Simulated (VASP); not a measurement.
# LaAu3 in VASP: a series of runs

LaAu3 is run at these levels: LDA; tasks: single point.

All numbers are computed with VASP 6.6.1; they aren't measurements. Logs are shortened: lines on timing, memory, paths and dates and some standing lists are left out, and cuts for length are marked.

## (1) The cell of the first run

The structure is tetragonal, space group I4mm (No. 107). The conventional cell has a = 5.023 Å, b = 5.023 Å, c = 7.104 Å, α = 90.00°, β = 90.00°, γ = 90.00°. Within 4.0 Å of La (site symmetry 4mm) lie 14 Au at 3.05 to 3.60 Å. Within 4.0 Å of Au (site symmetry 2mm) lie 4 La at 3.05 to 3.11 Å and 10 Au at 3.08 to 3.55 Å. Within 4.0 Å of Au (site symmetry 4mm) lie 8 Au at 3.08 Å and 6 La at 3.50 to 3.60 Å.

## (2) Single point, LDA

Contents of INCAR:

```
PREC = Accurate
ENCUT = 500
EDIFF = 1E-6
ISMEAR = -1
SIGMA = 0.1
LREAL = False
LASPH = True
NELM = 200
ALGO = Normal
ISIF = 2
LWAVE = False
LCHARG = True
GGA = CA
LELF = True
LVHAR = True
NBANDS = 30
GGA_COMPAT = False
LMAXMIX = 6
```

Contents of KPOINTS:

```
Automatic mesh
0
Gamma
  5 5 5
```

Contents of POSCAR:

```
LaAu3
1.0
    0.0000000000      3.5519700000      3.5519700000
    3.5519700000      0.0000000000      3.5519700000
    3.5519700000      3.5519700000      0.0000000000
La Au
1 3
Direct
    0.0070383477     -0.0070383477     -0.0070383477
    0.2500000000      0.2500000000      0.2500000000
    0.7500000000      0.7500000000      0.7500000000
    0.5000000000      0.5000000000      0.5000000000
```

Potentials or basis: VASP PAW LDA potentials, release 64 (La, Au).

Started as:

```console
> cat potpaw_LDA.64/La/POTCAR potpaw_LDA.64/Au/POTCAR > POTCAR
> mpirun -np 1 vasp_std > vasp.out
```

OUTCAR:

```text
PREC = Accurate
   ENCUT = 500
   EDIFF = 1E-6
   ISMEAR = -1
   LREAL = False
   LASPH = True
   NELM = 200
   ISIF = 2
   GGA = CA

 ion  position               nearest neighbor table
   1  0.007  0.993  0.993-   3 3.05   2 3.05   2 3.05   3 3.05   3 3.11   3 3.11   2 3.11   2 3.11
                             4 3.50   4 3.55   4 3.55   4 3.55   4 3.55   4 3.60
   2  0.250  0.250  0.250-   1 3.05   1 3.05   4 3.08   4 3.08   4 3.08   4 3.08   1 3.11   1 3.11
                             3 3.55   3 3.55   3 3.55   3 3.55   3 3.55   3 3.55
   3  0.750  0.750  0.750-   1 3.05   1 3.05   4 3.08   4 3.08   4 3.08   4 3.08   1 3.11   1 3.11
                             2 3.55   2 3.55   2 3.55   2 3.55   2 3.55   2 3.55
   4  0.500  0.500  0.500-   2 3.08   2 3.08   2 3.08   2 3.08   3 3.08   3 3.08   3 3.08   3 3.08
                             1 3.50   1 3.55   1 3.55   1 3.55   1 3.55   1 3.60

  LATTYP: Found a face centered cubic cell.
 ALAT       =     7.1039400000

  Lattice vectors:

 A1 = (   0.0000000000,   3.5519700000,   3.5519700000)
 A2 = (   3.5519700000,   0.0000000000,   3.5519700000)
 A3 = (   3.5519700000,   3.5519700000,   0.0000000000)

Analysis of symmetry for initial positions (statically):
=====================================================================
 Subroutine PRICEL returns:
 Original cell was already a primitive cell.

 Routine SETGRP: Setting up the symmetry group for a
 face centered cubic supercell.

 Subroutine GETGRP returns: Found  8 space group operations
 (whereof  8 operations were pure point group operations)
 out of a pool of 48 trial point group operations.

The static configuration has the point symmetry C_4v.

Analysis of symmetry for dynamics (positions and initial velocities):
=====================================================================
 Subroutine PRICEL returns:
 Original cell was already a primitive cell.

 Routine SETGRP: Setting up the symmetry group for a
 face centered cubic supercell.

 Subroutine GETGRP returns: Found  8 space group operations
 (whereof  8 operations were pure point group operations)
 out of a pool of 48 trial point group operations.

The dynamic configuration has the point symmetry C_4v.

 Subroutine INISYM returns: Found  8 space group operations
 (whereof  8 operations are pure point group operations),
 and found     1 'primitive' translations

----------------------------------------------------------------------------------------

                                     Primitive cell

[... 87 lines left out ...]
   EDIFF  = 0.1E-05   stopping-criterion for ELM
   LREAL  =      F    real-space projection
   EDIFFG = 0.1E-04   stopping-criterion for IOM
   NSW    =      0    number of steps for IOM
   IBRION =     -1    ionic relax: 0-MD 1-quasi-New 2-CG
   NFREE  =      0    steps in history (QN), initial steepest desc. (CG)
   ISIF   =      2    stress and relaxation
   ISYM   =      2    0-nonsym 1-usesym 2-fastsym
   POTIM  = 0.5000    time-step for ionic-motion
   TEBEG  =    0.0;   TEEND  =   0.0 temperature during run
   PSTRESS=    0.0 pullay stress
   NELECT =      44.0000    total number of electrons
   NUPDOWN=      -1.0000    fix difference up-down
   EMIN   =  10.00;   EMAX   =-10.00  energy-range for DOS
   EFERMI =   0.00;   METHOD = LEGACY
   ISMEAR =    -1;   SIGMA  =   0.10  broadening in eV -4-tet -1-fermi 0-gaus
   EFERMI_NEDOS =   21; number of points for ismear=-14 and -15
   IALGO  =     38    algorithm
   IMIX   =      4    mixing-type and parameters
     AMIX     =   0.40;   BMIX     =  1.00
     AMIX_MAG =   1.60;   BMIX_MAG =  1.00
  volume/ion in A,a.u.               =      22.41       151.21
  Fermi-wavevector in a.u.,A,eV,Ry     =   1.291456  2.440499 22.692610  1.667860
  Thomas-Fermi vector in A             =   2.423225
   LORBIT       =      0    0 simple, 1 ext, 2 COOP (PROOUT), +10 PAW based schemes
   GGA     = CA    functional components
   LHFCALC =     F    Hartree Fock is set to
   AEXX    =    0.0000 exact exchange contribution
   IVDW    =     0    specifies the selected vdW correction
   LEPSILON=     F    determine dielectric tensor
   LRPA    =     F    only Hartree local field effects (RPA)
 non-spin polarized calculation
  energy-cutoff  :      500.00
  volume of cell :       89.63
 maximum number of plane-waves:      2288
 NGX is ok and might be reduce to    40

 number of electron      44.0000001 magnetization

 Free energy of the ion-electron system (eV)
  ---------------------------------------------------
  ext. energy  EPLUGINS =         0.00000000
  ---------------------------------------------------
  free energy    TOTEN  =       -21.22006696 eV

  energy without entropy =      -21.17994806  energy(sigma->0) =      -21.20000751

 E-fermi :   8.2145     XC(G=0): -11.5999

 val. band max:        8.0571225127   @ k =   0.4000   0.2000  -0.4000
 cond. band min:       8.4501660899   @ k =   0.2000   0.2000   0.0000
 fundamental gap:      0.3930435773
 Fermi energy:         8.2145210899

 k-point     1 :       0.0000    0.0000    0.0000
  band No.  band energies     occupation
      1     -24.2120      2.00000
      2      -8.0628      2.00000
      3      -8.0626      2.00000
      4      -8.0626      2.00000
      5       0.7341      2.00000
      6       2.6300      2.00000
[... 583 lines left out ...]
     29      10.3562      0.00000
     30      10.4073      0.00000

------------------------ aborting loop because EDIFF is reached ----------------------------------------

  FORCE on cell =-STRESS in cart. coord.  units (eV):
  Direction    XX          YY          ZZ          XY          YZ          ZX
  --------------------------------------------------------------------------------------
  -------------------------------------------------------------------------------------
  Total       -3.6603575     -3.6522481     -3.6522481      0.0000000      0.0000000      0.0000000
  in kB      -65.4329080    -65.2879440    -65.2879440      0.0000000      0.0000000      0.0000000
  external PRESSURE =     -65.3362653 kB  Pullay stress =       0.0000000 kB

 VOLUME and BASIS-vectors are now :
 -----------------------------------------------------------------------------
  energy-cutoff  :      500.00
  volume of cell :       89.63
      direct lattice vectors                 reciprocal lattice vectors
     0.000000000  3.551970000  3.551970000    -0.140766955  0.140766955  0.140766955
     3.551970000  0.000000000  3.551970000     0.140766955 -0.140766955  0.140766955
     3.551970000  3.551970000  0.000000000     0.140766955  0.140766955 -0.140766955

 POSITION                                       TOTAL-FORCE (eV/Angst)
 -----------------------------------------------------------------------------------
      7.05394      3.55197      3.55197         0.258580      0.000000      0.000000
      1.77598      1.77598      1.77598        -0.118162      0.000000      0.000000
      5.32795      5.32795      5.32795        -0.118162      0.000000      0.000000
      3.55197      3.55197      3.55197        -0.022257      0.000000      0.000000
 -----------------------------------------------------------------------------------
    total drift:                               -0.000066     -0.000000     -0.000000

  FREE ENERGIE OF THE ION-ELECTRON SYSTEM (eV)
  ---------------------------------------------------
  free  energy   TOTEN  =       -21.2200669597 eV

  energy  without entropy=      -21.1799480569  energy(sigma->0) =      -21.20000751
```

OSZICAR:

```text
N       E                     dE             d eps       ncg     rms          rms(c)
DAV:   1     0.334667911413E+03    0.33467E+03   -0.18383E+04  1174   0.202E+03
DAV:   2     0.269827751451E+02   -0.30769E+03   -0.27866E+03  1258   0.351E+02
DAV:   3    -0.190453216447E+02   -0.46028E+02   -0.40413E+02  1468   0.120E+02
DAV:   4    -0.232698438870E+02   -0.42245E+01   -0.40636E+01  1872   0.352E+01
DAV:   5    -0.234318836466E+02   -0.16204E+00   -0.16077E+00  1516   0.548E+00    0.107E+01
DAV:   6    -0.214732780236E+02    0.19586E+01   -0.22127E+01  1798   0.399E+01    0.768E+00
DAV:   7    -0.212927478326E+02    0.18053E+00   -0.18376E+00  1778   0.106E+01    0.403E+00
DAV:   8    -0.212433815274E+02    0.49366E-01   -0.67265E-01  1774   0.640E+00    0.820E-01
DAV:   9    -0.212244504761E+02    0.18931E-01   -0.79084E-02  1828   0.238E+00    0.334E-01
DAV:  10    -0.212208790568E+02    0.35714E-02   -0.97221E-03  1868   0.819E-01    0.167E-01
DAV:  11    -0.212200761294E+02    0.80293E-03   -0.27504E-03  1886   0.475E-01    0.393E-02
DAV:  12    -0.212200684304E+02    0.76991E-05   -0.33701E-04  1938   0.138E-01    0.169E-02
DAV:  13    -0.212200677517E+02    0.67865E-06   -0.16118E-05  1662   0.296E-02    0.105E-02
DAV:  14    -0.212200669597E+02    0.79199E-06   -0.29547E-06  1420   0.184E-02
   1 F= -.21220067E+02 E0= -.21200008E+02  d E =-.401189E-01
```

stdout:

```text
POSCAR found type information on POSCAR LaAu
 POSCAR found :  2 types and       4 ions
 scaLAPACK will be used
 LDA part: xc-table for (Slater(with rela. corr.)+CA(PZ))
 , standard interpolation
 POSCAR, INCAR and KPOINTS ok, starting setup
 FFT: planning ... GRIDC
 FFT: planning ... GRID_SOFT
 FFT: planning ... GRID
 WAVECAR not read
 entering main loop
```

Run time: 67 s. Hardware: 1 thread of Intel Xeon 8481C, shared host; peak memory 0.22 GiB.

What came out:

```
Free energy            : -21.2201 eV
Pressure               : -6.5 GPa
Largest force          : 0.259 eV/Å
Band gap on the k mesh : zero (bands 22 and 23 overlap by 1.16 eV)
```

Forces in eV/Å, atoms in the order of the input:
```
La   0.259  0.000  0.000
Au  -0.118  0.000  0.000
Au  -0.118  0.000  0.000
Au  -0.022  0.000  0.000
```

Caveat: the cell stands under tension; spin-orbit coupling is left out, which moves the levels of the heavy elements.

## (3) Single point, LDA

Contents of INCAR:

```
ALGO     = Normal         # electronic algorithm
EDIFF    = 1E-6           # SCF threshold, eV
ENCUT    = 500            # plane-wave cutoff, eV
GGA      = CA             # functional
GGA_COMPAT= F            
ISIF     = 2              # what is computed and relaxed
ISMEAR   = -1             # smearing method
LASPH    = T              # aspherical terms in the spheres
LCHARG   = T              # write CHGCAR
LELF     = T              # ELF
LMAXMIX  = 6              # l up to which the mixer works
LREAL    = F              # projectors in reciprocal space
LVHAR    = T            
LWAVE    = F              # write WAVECAR
NBANDS   = 30             # bands
NELM     = 200            # most SCF steps
PREC     = Accurate       # precision mode
SIGMA    = 0.1            # smearing width, eV
```

Contents of KPOINTS:

```
k-points
0
Gamma
  5 5 5
```

Changes to POSCAR since step 2:

```diff
@@ -8,3 +8,3 @@
 Direct
-    0.0070383477     -0.0070383477     -0.0070383477
+    0.0000000000      0.0000000000      0.0000000000
     0.2500000000      0.2500000000      0.2500000000
```

Potentials or basis: VASP PAW LDA potentials, release 64 (La, Au).

Started as:

```console
> cat potpaw_LDA.64/La/POTCAR potpaw_LDA.64/Au/POTCAR > POTCAR
> mpirun -np 1 vasp_std > vasp.out
```

OUTCAR:

```text
EDIFF = 1E-6
   ENCUT = 500
   GGA = CA
   ISIF = 2
   ISMEAR = -1
   LASPH = T
   LREAL = F
   NELM = 200
   PREC = Accurate

 ion  position               nearest neighbor table
   1  0.000  0.000  0.000-   3 3.08   3 3.08   3 3.08   2 3.08   3 3.08   2 3.08   2 3.08   2 3.08
                             4 3.55   4 3.55   4 3.55   4 3.55   4 3.55   4 3.55
   2  0.250  0.250  0.250-   1 3.08   1 3.08   1 3.08   1 3.08   4 3.08   4 3.08   4 3.08   4 3.08
                             3 3.55   3 3.55   3 3.55   3 3.55   3 3.55   3 3.55
   3  0.750  0.750  0.750-   4 3.08   4 3.08   4 3.08   1 3.08   4 3.08   1 3.08   1 3.08   1 3.08
                             2 3.55   2 3.55   2 3.55   2 3.55   2 3.55   2 3.55
   4  0.500  0.500  0.500-   2 3.08   2 3.08   2 3.08   2 3.08   3 3.08   3 3.08   3 3.08   3 3.08
                             1 3.55   1 3.55   1 3.55   1 3.55   1 3.55   1 3.55

  LATTYP: Found a face centered cubic cell.
 ALAT       =     7.1039400000

  Lattice vectors:

 A1 = (   0.0000000000,   3.5519700000,   3.5519700000)
 A2 = (   3.5519700000,   0.0000000000,   3.5519700000)
 A3 = (   3.5519700000,   3.5519700000,   0.0000000000)

Analysis of symmetry for initial positions (statically):
[... 162 lines left out ...]
 E-fermi :   8.2144     XC(G=0): -11.6004

 val. band max:        8.0589139755   @ k =   0.0000   0.0000   0.0000
 cond. band min:       8.4509244452   @ k =   0.2000   0.2000   0.0000
 fundamental gap:      0.3920104698
 Fermi energy:         8.2143598822

 k-point     1 :       0.0000    0.0000    0.0000
  band No.  band energies     occupation
      1     -24.2131      2.00000
      2      -8.0627      2.00000
      3      -8.0627      2.00000
      4      -8.0627      2.00000
      5       0.7335      2.00000
      6       2.6323      2.00000
[... 319 lines left out ...]
     29      10.3546      0.00000
     30      10.4063      0.00000

------------------------ aborting loop because EDIFF is reached ----------------------------------------

  FORCE on cell =-STRESS in cart. coord.  units (eV):
  Direction    XX          YY          ZZ          XY          YZ          ZX
  --------------------------------------------------------------------------------------
  -------------------------------------------------------------------------------------
  Total       -3.6814578     -3.6814578     -3.6814578     -0.0000000     -0.0000000     -0.0000000
  in kB      -65.8100996    -65.8100996    -65.8100996     -0.0000000     -0.0000000     -0.0000000
  external PRESSURE =     -65.8100996 kB  Pullay stress =       0.0000000 kB

 VOLUME and BASIS-vectors are now :
 -----------------------------------------------------------------------------
  energy-cutoff  :      500.00
  volume of cell :       89.63
      direct lattice vectors                 reciprocal lattice vectors
     0.000000000  3.551970000  3.551970000    -0.140766955  0.140766955  0.140766955
     3.551970000  0.000000000  3.551970000     0.140766955 -0.140766955  0.140766955
     3.551970000  3.551970000  0.000000000     0.140766955  0.140766955 -0.140766955

 POSITION                                       TOTAL-FORCE (eV/Angst)
 -----------------------------------------------------------------------------------
      0.00000      0.00000      0.00000        -0.000000     -0.000000     -0.000000
      1.77598      1.77598      1.77598         0.000000      0.000000      0.000000
      5.32795      5.32795      5.32795        -0.000000     -0.000000     -0.000000
      3.55197      3.55197      3.55197        -0.000000     -0.000000     -0.000000
 -----------------------------------------------------------------------------------
    total drift:                               -0.000000      0.000000      0.000000

  FREE ENERGIE OF THE ION-ELECTRON SYSTEM (eV)
  ---------------------------------------------------
  free  energy   TOTEN  =       -21.2265242624 eV

  energy  without entropy=      -21.1864538992  energy(sigma->0) =      -21.20648908
```

stdout:

```text
POSCAR found type information on POSCAR LaAu
 POSCAR found :  2 types and       4 ions
 scaLAPACK will be used
 LDA part: xc-table for (Slater(with rela. corr.)+CA(PZ))
 , standard interpolation
 POSCAR, INCAR and KPOINTS ok, starting setup
 FFT: planning ... GRIDC
 FFT: planning ... GRID_SOFT
 FFT: planning ... GRID
 WAVECAR not read
 entering main loop
```

Wall time 48 s (1 thread of Intel Xeon 8481C, shared host); peak memory 0.21 GiB.

Results:

```
Free energy            : -21.2265 eV
Pressure               : -6.6 GPa
Band gap on the k mesh : zero (bands 22 and 23 overlap by 1.16 eV)
```

Levels at points of the mesh, in eV from the Fermi level:
| k point | band 20 | band 21 | band 22 | band 23 | band 24 | band 25 |
| --- | --- | --- | --- | --- | --- | --- |
| (0.00, 0.00, 0.00) | -3.11 | -0.16 | 1.00 | 1.00 | 1.00 | 1.71 |

Caveat: the cell stands under tension; spin-orbit coupling is left out, which moves the levels of the heavy elements.

## (4) Single point, LDA

Contents of INCAR:

```
PREC = Accurate
ENCUT = 500
EDIFF = 1E-6
ISMEAR = -1
SIGMA = 0.1
LREAL = False
LASPH = True
NELM = 200
ALGO = Normal
ISIF = 2
LWAVE = False
LCHARG = True
LELF = True
LVHAR = True
NBANDS = 30
GGA_COMPAT = False
LMAXMIX = 6
```

Contents of KPOINTS:

```
regular mesh
0
Gamma
  5 5 5
```

Changes to POSCAR since step 3:

```diff
@@ -8,3 +8,3 @@
 Direct
-    0.0000000000      0.0000000000      0.0000000000
+   -0.0070383477      0.0070383477      0.0070383477
     0.2500000000      0.2500000000      0.2500000000
```

Started as:

```console
> cat potpaw_LDA.64/La/POTCAR potpaw_LDA.64/Au/POTCAR > POTCAR
> mpirun -np 1 vasp_std > vasp.out
```

Run time: 77 s. Hardware: 1 thread of AMD EPYC (Zen 3), shared host; peak memory 0.19 GiB.

It converged, with:

```
Free energy            : -21.2201 eV
Pressure               : -6.5 GPa
Largest force          : 0.259 eV/Å
Band gap on the k mesh : zero (bands 22 and 23 overlap by 1.16 eV)
```

Forces on the atoms (eV/Å):
```
La  -0.259  0.000  0.000
Au   0.118  0.000  0.000
Au   0.118  0.000  0.000
Au   0.022  0.000  0.000
```

Levels at points of the mesh, in eV from the Fermi level:
| k point | band 18 | band 19 | band 20 | band 21 | band 22 | band 23 | band 24 | band 25 | band 26 | band 27 |
| --- | --- | --- | --- | --- | --- | --- | --- | --- | --- | --- |
| (0.00, 0.00, 0.00) | -3.22 | -3.11 | -3.11 | -0.16 | 0.99 | 0.99 | 1.00 | 1.70 | 1.71 | 1.71 |

Caveat: the cell stands under tension; spin-orbit coupling is left out, which moves the levels of the heavy elements.

The gap in the log of VASP goes by the Fermi energy; the results here count the filled bands.